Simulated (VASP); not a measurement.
A run of VASP 6.6.1 is set up as follows.

Contents of INCAR:

```
SYSTEM = C
  PREC = Accurate
  ENCUT = 600
  EDIFF = 1E-6
  ISMEAR = -1
  SIGMA = 0.05
  LREAL = .False.
  LASPH = .True.
  NELM = 200
  ALGO = Normal
  ISIF = 2
  LWAVE = .False.
  LCHARG = .False.
  LNONCOLLINEAR = .True.
  MAGMOM = 0 0 0 0 0 0 0 0 0 0 0 0
  LORBIT = 11
  LSORBIT = .True.
  GGA_COMPAT = .False.
  LORBMOM = .True.
  GGA = RE
  NBANDS = 30
```

File KPOINTS:

```
Automatic mesh
0
Gamma
  11 11 3
  0 0 0
```

POSCAR

```
C
1.0
    2.4746093713      0.0000000000      0.0000000000
   -1.2373046857      2.1430745800      0.0000000000
    0.0000000000      0.0000000000     10.1967199919
C
4
Direct
    0.0000000000      0.0000000000      0.2500000000
    1.0000000000      1.0000000000      0.7500000000
    0.3333333333      0.6666666667      0.2500000000
    0.6666666667      0.3333333333      0.7500000000
```

Potentials or basis: VASP PAW PBE potentials, release 64 (C).

Command:

```console
$ cat potpaw_PBE.64/C/POTCAR > POTCAR
$ mpirun -np 1 vasp_ncl > vasp.out
```

Task: Estimate the pressure.

Result: 0.0 GPa.

Task: Predict the net moment.

Result: 0.00 μB per cell.

Moments on the atoms (μB; x, y, z):
```
C   0.00 0.00 0.00
C   0.00 0.00 0.00
C   0.00 0.00 0.00
C   0.00 0.00 0.00
```

Caveat: this functional lacks dispersion, which binds layers or chains, so the pressure and a relaxed spacing across them are unreliable; the PAW data sets were made with another functional, which shifts forces and pressure a little.

Run time: the revPBE single point with spin-orbit coupling behind this (4 atoms in its input) took 3.2 min of wall time on one MPI rank of Intel Xeon (Emerald Rapids). The host was shared, so the time is rough.
